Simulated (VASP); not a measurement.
Runs of VASP 6.6.1 on Ca. The structure is that of space group Im-3m (No. 229), or close to it. The cells are those of the table. This isn't the form of Ca at room conditions, which is fcc.

```csv
cell,k mesh,gap on the mesh (eV),pressure (GPa)
"a = 3.746 Å, angles 109.5°, 1 atom",18 × 18 × 18,none,(b)
"a = 3.772 Å, angles 109.5°, 1 atom",12 × 12 × 12,none,0.4
"a = 3.797 Å, angles 109.5°, 1 atom",12 × 12 × 12,none,(a)
"a = 3.720 Å, angles 109.5°, 1 atom",12 × 12 × 12,none,1.1
"a = 3.872 Å, angles 109.5°, 1 atom",12 × 12 × 12,none,-0.9
```

Alike in all rows: task single point; level PBE; potentials or basis VASP PAW PBE potentials, release 64 (Ca_sv); no spin polarisation; cutoff (eV) 520; smearing fermi-dirac 0.0612256 eV.

Fill in the values left out.

(a) 0.0; (b) 0.7.

A gap of «none» marks levels without a gap at the run's occupations.

Time and hardware: 5 timed runs behind this (PBE single point) took 11 to 28 s of wall time each (median 14 s), on one MPI rank of Intel Xeon 6975P-C (Granite Rapids). Launch command: `mpirun -np 1 vasp_std > vasp.out`. The hosts were shared, so the times are rough.
